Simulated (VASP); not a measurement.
**BeZn2Se3: relaxation of cell and atoms with PBE**

The system is BeZn2Se3.

```
Be Zn Se
1.0
    -1.95259    1.95259    8.40138
     1.95259   -1.95259    8.40138
     1.95259    1.95259   -8.40138
Be Zn Se
1 2 3
Direct
  0.00000 0.00000 0.00000
  0.66139 0.66139 0.00000
  0.33861 0.33861 0.00000
  0.42806 0.92806 0.50000
  0.07194 0.57194 0.50000
  0.75000 0.25000 0.50000
```

- Program: VASP 6.6.1
- Task: relaxation of cell and atoms
- Functional: PBE
- Potentials or basis: VASP PAW PBE potentials, release 64 (Be, Zn, Se)
- Cutoff: 600 eV
- k mesh: 10 × 10 × 10
- Occupations: gaussian, width 0.02 eV
- Spin: no spin polarisation
- Dipole correction: no
- Further INCAR settings: ALGO = Normal; EDIFF = 1e-06; IBRION = 2; EDIFFG = -0.01; NSW = 100; ISIF = 3

| Quantity | Value |
| --- | --- |
| Relaxed volume | 21.44 Å³/atom |
| Relaxed cell | a = 8.856 Å, b = 8.856 Å, c = 8.856 Å, α = 154.49°, β = 154.49°, γ = 36.38° |
| Space group after relaxing (to 0.1 Å) | I-4m2 (No. 119) |
| Energy gained by relaxing | 0.1 meV/atom |
| Ionic steps | 2 |
| Pressure after relaxing | 0.0 GPa |
| Largest force after relaxing | 0.006 eV/Å |
| Band gap on the k mesh | 1.82 eV |

Forces on the atoms (eV/Å):
```
Be   0.000  0.000  0.000
Zn   0.000  0.000 -0.005
Zn   0.000  0.000  0.005
Se   0.000  0.000  0.006
Se   0.000  0.000 -0.006
Se   0.000  0.000  0.000
```

Step by step:
| step | energy change (eV) | largest force (eV/Å) | pressure (GPa) | volume (Å³) |
| --- | --- | --- | --- | --- |
| 1 | 0.0000 | 0.0178 | 0.20 | 128.12 |
| 2 | -0.0003 | 0.0058 | -0.02 | 128.62 |

Final structure:
```cif
data_structure
_symmetry_space_group_name_H-M 'P 1'
_symmetry_Int_Tables_number 1
_cell_length_a 8.8563
_cell_length_b 8.8563
_cell_length_c 8.8563
_cell_angle_alpha 154.495
_cell_angle_beta 154.495
_cell_angle_gamma 36.381
_cell_volume 128.62
loop_
_atom_site_label
_atom_site_type_symbol
_atom_site_fract_x
_atom_site_fract_y
_atom_site_fract_z
_atom_site_occupancy
Be1 Be 0.00000 0.00000 0.00000 1
Zn1 Zn 0.66138 0.66138 0.00000 1
Zn2 Zn 0.33862 0.33862 0.00000 1
Se1 Se 0.42811 0.92811 0.50000 1
Se2 Se 0.07189 0.57189 0.50000 1
Se3 Se 0.75000 0.25000 0.50000 1
```

Levels at points of the mesh, in eV from the valence-band top:
| k point | band 18 | band 19 | band 20 | band 21 | band 22 | band 23 | band 24 | band 25 | band 26 |
| --- | --- | --- | --- | --- | --- | --- | --- | --- | --- |
| (0.00, 0.00, 0.00) | -1.48 | -1.48 | -0.24 | 0.00 | 0.00 | 1.82 | 2.95 | 3.67 | 4.12 |
| (0.50, 0.00, 0.00) | -2.11 | -1.68 | -0.98 | -0.73 | -0.61 | 2.77 | 3.90 | 4.02 | 5.70 |
| (0.50, 0.50, 0.00) | -2.84 | -2.69 | -2.66 | -2.24 | -2.24 | 2.85 | 3.33 | 4.41 | 4.42 |
| (0.50, 0.50, 0.50) | -1.67 | -0.89 | -0.89 | -0.53 | -0.53 | 2.67 | 3.58 | 3.63 | 4.04 |

Wall time 61 min on 1 thread of Oxide Virtual Turin-like Processor, with other jobs on the host, peak memory 1.1 GiB.

A k mesh can miss the band edges.
